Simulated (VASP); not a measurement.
# TiGe in VASP: further runs

The runs below take TiGe through single point, with PBE.

Program: VASP 6.6.1. These are calculated values, not measurements. Logs are shortened: lines on timing, memory, paths and dates and some standing lists are left out, and cuts for length are marked.

### 1 The cell of the first run

The typed cell holds 4 atoms: a = 2.966 Å, b = 3.780 Å, c = 5.927 Å, α = 94.42°, β = 102.10°, γ = 85.58°.

### 2 Single point, PBE

INCAR reads:

```
ALGO = Normal
EDIFF = 1E-6
ENCUT = 500
GGA = PE
GGA_COMPAT = False
ISIF = 2
ISMEAR = 0
LASPH = True
LCHARG = True
LELF = True
LREAL = False
LVHAR = True
LWAVE = False
NBANDS = 34
NELM = 120
PREC = Accurate
SIGMA = 0.2
```

KPOINTS reads:

```
k-points
0
Gamma
  8 6 4
```

POSCAR reads:

```
TiGe
1.0
   -0.3074669233      2.9476659704      0.1056693386
   -0.1409765878      0.1428604797      3.7743063872
    5.8902058642     -0.6279078839     -0.2133019014
Ti Ge
2 2
Direct
    0.5000129100      0.5000023493      0.2499994676
    0.4999888053      0.5000038617      0.7499955360
   -0.0000035054     -0.0000004907      0.0000032466
    0.0000017901     -0.0000057203      0.5000017499
```

Potentials or basis: VASP PAW PBE potentials, release 64 (Ti_sv, Ge_d).

Command:

```
cat potpaw_PBE.64/Ti_sv/POTCAR potpaw_PBE.64/Ge_d/POTCAR > POTCAR
mpirun -np 1 vasp_std > vasp.out
```

OUTCAR:

```text
EDIFF = 1E-6
   ENCUT = 500
   GGA = PE
   ISIF = 2
   ISMEAR = 0
   LASPH = True
   LREAL = False
   NELM = 120
   PREC = Accurate

 ion  position               nearest neighbor table
   1  0.500  0.500  0.250-   3 2.65   4 2.65   4 2.65   3 2.65   3 2.83   4 2.83
   2  0.500  0.500  0.750-   4 2.65   3 2.65   4 2.65   3 2.65   3 2.83   4 2.83
   3  1.000  1.000  0.000-   1 2.65   2 2.65   2 2.65   1 2.65   1 2.83   2 2.83
   4  0.000  1.000  0.500-   2 2.65   1 2.65   1 2.65   2 2.65   1 2.83   2 2.83

  LATTYP: Found a triclinic cell.
 ALAT       =     2.9655415342
 B/A-ratio  =     2.5138121062
 C/A-ratio  =     1.2745190454
 COS(alpha) =     0.0000499377
 COS(beta)  =     0.0770188201
 COS(gamma) =     0.6289444334

  Lattice vectors:

 A1 = (   0.3074669233,  -2.9476659704,  -0.1056693386)
 A2 = (  -5.2752720176,  -5.2674240569,   0.0019632242)
 A3 = (   0.1409765878,  -0.1428604797,  -3.7743063872)

Analysis of symmetry for initial positions (statically):
=====================================================================
 Subroutine PRICEL returns:
 Original cell was already a primitive cell.

 Routine SETGRP: Setting up the symmetry group for a
 triclinic supercell.

 Subroutine GETGRP returns: Found  1 space group operations
 (whereof  1 operations were pure point group operations)
 out of a pool of  2 trial point group operations.

The static configuration has the point symmetry C_1 .

Analysis of symmetry for dynamics (positions and initial velocities):
=====================================================================
 Subroutine PRICEL returns:
 Original cell was already a primitive cell.

 Routine SETGRP: Setting up the symmetry group for a
 triclinic supercell.

 Subroutine GETGRP returns: Found  1 space group operations
 (whereof  1 operations were pure point group operations)
 out of a pool of  2 trial point group operations.

The dynamic configuration has the point symmetry C_1 .

 Subroutine INISYM returns: Found  1 space group operations
 (whereof  1 operations are pure point group operations),
 and found     1 'primitive' translations

----------------------------------------------------------------------------------------

                                     Primitive cell

  volume of cell :      64.6434

  direct lattice vectors                    reciprocal lattice vectors
    -0.307466923  2.947665970  0.105669339     0.036190018  0.343443954 -0.011647868
    -0.140976588  0.142860480  3.774306387     0.008699921 -0.008613891  0.265600343
     5.890205864 -0.627907884 -0.213301901     0.171870685  0.017721503  0.005748882

  length of vectors
     2.965541534  3.779639165  5.927418589     0.345541806  0.265882361  0.172877511

  position of ions in fractional coordinates (direct lattice)
     0.500012910  0.500002349  0.249999468
     0.499988805  0.500003862  0.749995536
     0.999996495  0.999999509  0.000003247
     0.000001790  0.999994280  0.500001750

  ion indices of the primitive-cell ions
   primitive index   ion index
                 1           1
                 2           2
                 3           3
                 4           4

----------------------------------------------------------------------------------------

 KPOINTS: k-points

Automatic generation of k-mesh.
 Grid dimensions read from file:
 generate k-points for:    8    6    4

 Generating k-lattice:

  Cartesian coordinates                     Fractional coordinates (reciprocal lattice)
     0.004523752  0.042930494 -0.001455984     0.125000000 -0.000000000  0.000000000
     0.001449987 -0.001435649  0.044266724    -0.000000000  0.166666667  0.000000000
     0.042967671  0.004430376  0.001437220     0.000000000  0.000000000  0.250000000

  Length of vectors
     0.043192726  0.044313727  0.043219378

  Shift w.r.t. Gamma in fractional coordinates (k-lattice)
     0.000000000  0.000000000  0.000000000

 Subroutine IBZKPT returns following result:
 ===========================================

 Found    100 irreducible k-points:

 Following reciprocal coordinates:
            Coordinates               Weight
  0.000000  0.000000  0.000000      1.000000
  0.125000 -0.000000 -0.000000      2.000000
  0.250000 -0.000000 -0.000000      2.000000
  0.375000 -0.000000  0.000000      2.000000
  0.500000 -0.000000 -0.000000      1.000000
  0.000000  0.166667  0.000000      2.000000
[... 16 lines left out ...]
  0.125000  0.500000 -0.000000      2.000000
  0.250000  0.500000 -0.000000      2.000000
 [... further k-points ...]
   k-points           NKPTS =    100   k-points in BZ     NKDIM =    100   number of bands    NBANDS=     34
   number of dos      NEDOS =    301   number of ions     NIONS =      4
   total plane-waves  NPLWV =  32256
   dimension x,y,z NGX =    24 NGY =   28 NGZ =   48
   dimension x,y,z NGXF=    48 NGYF=   56 NGZF=   96
   ions per type =               2   2
   NGX,Y,Z   is equivalent  to a cutoff of  13.45, 12.32, 13.46 a.u.
   NGXF,Y,Z  is equivalent  to a cutoff of  26.91, 24.63, 26.93 a.u.
 SYSTEM =  unknown system
   PREC   = accura    normal or accurate (medium, high low for compatibility)
   ISTART =      0    job   : 0-new  1-cont  2-samecut
   ICHARG =      2    charge: 1-file 2-atom 10-const
   ISPIN  =      1    spin polarized calculation?
   LNONCOLLINEAR =      F non collinear calculations
   LSORBIT =      F    spin-orbit coupling
   LASPH  =      T    aspherical Exc in radial PAW
   ENCUT  =  500.0 eV  36.75 Ry    6.06 a.u.   5.41  6.89 10.81*2*pi/ulx,y,z
   NELM   =    120;   NELMIN=  2; NELMDL= -5     # of ELM steps
   EDIFF  = 0.1E-05   stopping-criterion for ELM
   LREAL  =      F    real-space projection
   EDIFFG = 0.1E-04   stopping-criterion for IOM
   NSW    =      0    number of steps for IOM
   IBRION =     -1    ionic relax: 0-MD 1-quasi-New 2-CG
   NFREE  =      0    steps in history (QN), initial steepest desc. (CG)
   ISIF   =      2    stress and relaxation
   ISYM   =      2    0-nonsym 1-usesym 2-fastsym
   POTIM  = 0.5000    time-step for ionic-motion
   TEBEG  =    0.0;   TEEND  =   0.0 temperature during run
   PSTRESS=    0.0 pullay stress
   NELECT =      52.0000    total number of electrons
   NUPDOWN=      -1.0000    fix difference up-down
   EMIN   =  10.00;   EMAX   =-10.00  energy-range for DOS
   EFERMI =   0.00;   METHOD = LEGACY
   ISMEAR =     0;   SIGMA  =   0.20  broadening in eV -4-tet -1-fermi 0-gaus
   EFERMI_NEDOS =   21; number of points for ismear=-14 and -15
   IALGO  =     38    algorithm
   IMIX   =      4    mixing-type and parameters
     AMIX     =   0.40;   BMIX     =  1.00
     AMIX_MAG =   1.60;   BMIX_MAG =  1.00
  volume/ion in A,a.u.               =      16.16       109.06
  Fermi-wavevector in a.u.,A,eV,Ry     =   1.522537  2.877179 31.539940  2.318120
  Thomas-Fermi vector in A             =   2.631103
   LORBIT       =      0    0 simple, 1 ext, 2 COOP (PROOUT), +10 PAW based schemes
   GGA     = PE    functional components
   LHFCALC =     F    Hartree Fock is set to
   AEXX    =    0.0000 exact exchange contribution
   IVDW    =     0    specifies the selected vdW correction
   LEPSILON=     F    determine dielectric tensor
   LRPA    =     F    only Hartree local field effects (RPA)
 non-spin polarized calculation
 Gauss-broadening in eV      SIGMA  =   0.20
  energy-cutoff  :      500.00
  volume of cell :       64.64
 maximum number of plane-waves:      1660
 NGX is ok and might be reduce to    24
   NGX = 11   NGY = 13   NGZ = 21

 number of electron      51.9999992 magnetization

 Free energy of the ion-electron system (eV)
  ---------------------------------------------------
  ext. energy  EPLUGINS =         0.00000000
  ---------------------------------------------------
  free energy    TOTEN  =       -26.59370525 eV

  energy without entropy =      -26.54918567  energy(sigma->0) =      -26.57144546

 E-fermi :   8.8816     XC(G=0): -11.9510

 val. band max:        8.8552747198   @ k =   0.1250   0.5000   0.2500
 cond. band min:       8.9026182267   @ k =   0.2500   0.1667   0.2500
 fundamental gap:      0.0473435069
 Fermi energy:         8.8816171478

 k-point     1 :       0.0000    0.0000    0.0000
  band No.  band energies     occupation
      1     -48.0946      2.00000
      2     -48.0597      2.00000
      3     -24.4841      2.00000
      4     -24.4761      2.00000
      5     -24.4419      2.00000
      6     -24.1995      2.00000
[... 26 lines left out ...]
     33      13.1555      0.00000
     34      14.0142      0.00000

 k-point     2 :       0.1250   -0.0000   -0.0000
  band No.  band energies     occupation
      1     -48.0896      2.00000
      2     -48.0552      2.00000
      3     -24.4758      2.00000
      4     -24.4712      2.00000
      5     -24.4367      2.00000
      6     -24.2282      2.00000
[... 26 lines left out ...]
     33      12.2449      0.00000
     34      14.0888      0.00000

 k-point     3 :       0.2500   -0.0000   -0.0000
  band No.  band energies     occupation
      1     -48.0773      2.00000
      2     -48.0443      2.00000
      3     -24.4593      2.00000
      4     -24.4572      2.00000
      5     -24.4240      2.00000
      6     -24.3292      2.00000
[... 26 lines left out ...]
     33      12.2125      0.00000
     34      12.6916      0.00000

 k-point     4 :       0.3750   -0.0000    0.0000
  band No.  band energies     occupation
      1     -48.0650      2.00000
      2     -48.0334      2.00000
      3     -24.4489      2.00000
      4     -24.4483      2.00000
      5     -24.4373      2.00000
      6     -24.4114      2.00000
[... 26 lines left out ...]
     33      12.0038      0.00000
     34      12.6137      0.00000

 k-point     5 :       0.5000   -0.0000   -0.0000
  band No.  band energies     occupation
      1     -48.0599      2.00000
      2     -48.0289      2.00000
      3     -24.4839      2.00000
      4     -24.4631      2.00000
      5     -24.4421      2.00000
      6     -24.4062      2.00000
[... 621 lines left out ...]
 k-point    22 :       0.0000    0.5000    0.0000
  band No.  band energies     occupation
      1     -48.0928      2.00000
      2     -48.0583      2.00000
      3     -24.5171      2.00000
      4     -24.4754      2.00000
      5     -24.4676      2.00000
      6     -24.2009      2.00000
[... 26 lines left out ...]
     33      11.8302      0.00000
     34      14.0675      0.00000

 k-point    23 :       0.1250    0.5000   -0.0000
  band No.  band energies     occupation
      1     -48.0878      2.00000
      2     -48.0538      2.00000
      3     -24.5099      2.00000
      4     -24.4684      2.00000
      5     -24.4630      2.00000
      6     -24.2279      2.00000
[... 26 lines left out ...]
     33      11.5611      0.00000
     34      13.8854      0.00000

 k-point    24 :       0.2500    0.5000   -0.0000
  band No.  band energies     occupation
      1     -48.0757      2.00000
      2     -48.0429      2.00000
      3     -24.4925      2.00000
      4     -24.4526      2.00000
      5     -24.4518      2.00000
      6     -24.3250      2.00000
[... 26 lines left out ...]
     33      11.5809      0.00000
     34      12.6409      0.00000

 [... further k-points ...]

------------------------ aborting loop because EDIFF is reached ----------------------------------------

  FORCE on cell =-STRESS in cart. coord.  units (eV):
  Direction    XX          YY          ZZ          XY          YZ          ZX
  --------------------------------------------------------------------------------------
  -------------------------------------------------------------------------------------
  Total        0.0276839      0.0164061      0.0228593     -0.0071817      0.0039425     -0.0081799
  in kB        0.6861427      0.4066234      0.5665658     -0.1779984      0.0977135     -0.2027366
  external PRESSURE =       0.5531106 kB  Pullay stress =       0.0000000 kB

 VOLUME and BASIS-vectors are now :
 -----------------------------------------------------------------------------
  energy-cutoff  :      500.00
  volume of cell :       64.64
      direct lattice vectors                 reciprocal lattice vectors
    -0.307466923  2.947665970  0.105669339     0.036190018  0.343443954 -0.011647868
    -0.140976588  0.142860480  3.774306387     0.008699921 -0.008613891  0.265600343
     5.890205864 -0.627907884 -0.213301901     0.171870685  0.017721503  0.005748882

 POSITION                                       TOTAL-FORCE (eV/Angst)
 -----------------------------------------------------------------------------------
      1.24832      1.38832      1.88667        -0.000026     -0.000098     -0.000130
      4.19341      1.07430      1.78003         0.000159      0.000246     -0.000186
     -0.44842      3.09051      3.87997        -0.000225     -0.000073      0.000038
      2.80414     -0.17109      3.66763         0.000092     -0.000074      0.000278
 -----------------------------------------------------------------------------------
    total drift:                                0.000013     -0.000004      0.000012

  FREE ENERGIE OF THE ION-ELECTRON SYSTEM (eV)
  ---------------------------------------------------
  free  energy   TOTEN  =       -26.5937052507 eV

  energy  without entropy=      -26.5491856703  energy(sigma->0) =      -26.57144546
```

It took 3.8 min on 1 thread of Intel Xeon (Emerald Rapids), shared host; peak memory 0.3 GiB.

Results:

```yaml
Free_energy: -26.5937 eV
Pressure: 0.1 GPa
Band_gap_on_the_k_mesh: zero (bands 26 and 27 overlap by 0.49 eV)
```

(Continued in part 2 of 2.)

The gap in the log of VASP goes by the Fermi energy; the results here count the filled bands.